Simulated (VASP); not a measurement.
Input of a VASP 6.6.1 run:

The input INCAR:

```
ALGO = Normal
EDIFF = 1E-7
ENCUT = 520
GGA = PS
ISIF = 2
ISMEAR = 0
LASPH = True
LCHARG = False
LREAL = False
LWAVE = False
NBANDS = 16
NELM = 80
PREC = Accurate
SIGMA = 0.15
```

The input KPOINTS:

```
k-points
0
Gamma
  16 16 16
```

The input POSCAR:

```
CoSi2
1.0
    0.0000000000      2.6562539604      2.6562539604
    2.6562539604      0.0000000000      2.6562539604
    2.6562539604      2.6562539604      0.0000000000
Co Si
1 2
Direct
    0.0000000000      0.0000000000      0.0000000000
    0.2581508152      0.2581508152      0.2581508152
    0.7418491848      0.7418491848      0.7418491848
```

Potentials or basis: VASP PAW PBE potentials, release 64 (Co, Si).

Command:

```sh
$ cat potpaw_PBE.64/Co/POTCAR potpaw_PBE.64/Si/POTCAR > POTCAR
$ mpirun -np 1 vasp_std > vasp.out
```

Predict the band gap on the k mesh.

zero (an odd number of electrons rules out a gap without spin polarisation).

Predict the largest force.

0.845 eV/Å.

Predict the pressure.

1.0 GPa.

Forces on the atoms (eV/Å):
```
Co   0.000  0.000  0.000
Si  -0.488 -0.488 -0.488
Si   0.488  0.488  0.488
```

Caveat: the cell differs from its parent crystal (atoms displaced along a vibrational mode); the PAW data sets were made with another functional, which shifts forces and pressure a little; the run has no spin polarisation. Spin polarisation is off, so any magnetic state and its effect on volume and gap are missing.

The PBEsol single point behind this (3 atoms in its input) took 6.3 min of wall time on one MPI rank of Intel Xeon 8259CL. The host was shared with other jobs, which can slow a run.
